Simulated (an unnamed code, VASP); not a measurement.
One calculation of Hf5Te, two programs

```
CELL_PARAMETERS angstrom
5.16191 0.00000 0.00000
0.00000 5.16191 0.00000
0.00000 0.00000 6.15027
ATOMIC_POSITIONS crystal
Hf 0.71550 0.71550 0.50000
Hf 0.28450 0.28450 0.50000
Hf 0.28450 0.71550 0.50000
Hf 0.71550 0.28450 0.50000
Hf 0.50000 0.50000 0.00000
Te 0.00000 0.00000 0.00000
```

Alike in both runs: task single point; functional PBE; k mesh 4 × 4 × 4; occupations gaussian, width 0.1 eV; no spin polarisation.

|  | VASP | unnamed code |
| --- | --- | --- |
| version | VASP 6.6.1 | unnamed code |
| potentials or method | VASP PAW PBE potentials, release 64 (Hf_pv, Te) | scalar-relativistic, plane waves, PAW |
| plane-wave cutoff (eV) | 520 | 420 |
| valence electrons in the cell | 56 | 146 |

|  | VASP | unnamed code | unnamed code less VASP |
| --- | --- | --- | --- |
| gap on the k mesh at the Fermi level (eV) | none | none | - |
| pressure (GPa) | 10.6 | 11.3 | +0.71 |
| traceless stress, the component that is largest in VASP (GPa) | -26.45 | -27.03 | -0.572 |
| rms of the force components (eV/Å) | 4.414 | 4.559 | +0.1444 |

Atom by atom the forces differ by 0.144 eV/Å (rms over components). A gap of «none» marks a metal or a gap that the smearing closes. VASP's potentials hold 56 valence electrons a cell and the unnamed code's 146, so a difference there can come from the potentials and not from the codes.

Neither program's run includes spin-orbit coupling.

Time and hardware:

|  | VASP | unnamed code |
| --- | --- | --- |
| wall time | not given | 20 s |
| run on | 1 core | 1 thread |
| processor | Intel Xeon Platinum 8259CL (Skylake/Cascade Lake) | Intel Xeon at 2.7 GHz |
| launch command | `mpirun -np 1 vasp_std > vasp.out` | `dft run input.yaml --threads 1 --pin off --max-ram 2560MiB --backend cpu --events-out ev --progress --plain --runs-dir out` |

Each time is that of a single run on a shared host, so it is rough. A time includes anything else that the run computed. The unnamed code was a development build. These times show the scale of the cost.
